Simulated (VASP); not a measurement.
Ni: single point with PBE

Crystal: Ni.

```
Ni
1.0
     0.00000    2.47863    2.47863
     2.47863    0.00000    2.47863
     2.47863    2.47863    0.00000
Ni
2
Direct
  0.12500 0.12500 0.12500
  0.87500 0.87500 0.87500
```

This cell differs from its parent crystal: volume scaled by 0.92.

* Program: VASP 6.6.1
* Task: single point
* Functional: PBE
* Potentials or basis: VASP PAW PBE potentials, release 64 (Ni)
* Cutoff: 520 eV
* k mesh: 12 × 12 × 12
* Occupations: fermi-dirac, width 0.1 eV
* Spin: no spin polarisation
* Dipole correction: no
* Further INCAR settings: ALGO = Normal; EDIFF = 1e-07; NBANDS = 17

```yaml
Pressure: 9.0 GPa
Band_gap_on_the_k_mesh: zero (band 10 reaches 5.46 eV, above the bottom of band 11 at 5.13 eV)
```

Levels at points of the mesh, in eV from the Fermi level:
| k point | band 8 | band 9 | band 10 | band 11 | band 12 | band 13 |
| --- | --- | --- | --- | --- | --- | --- |
| (0.00, 0.00, 0.00) | -1.19 | -1.19 | -0.08 | -0.08 | 12.66 | 12.66 |
| (0.50, 0.00, 0.00) | -0.82 | -0.82 | -0.24 | -0.24 | 1.01 | 9.24 |
| (0.50, 0.50, 0.00) | -1.43 | -0.10 | -0.10 | 1.47 | 1.47 | 4.76 |

Wall time 32 s on 1 thread of Intel(R) Xeon(R) Platinum 8259CL CPU @ 2.50GHz (Skylake/Cascade Lake), on a shared host, peak memory 0.17 GiB.

Caveat: the run has no spin polarisation. Spin polarisation is off, so any magnetic state and its effect on volume and gap are missing.
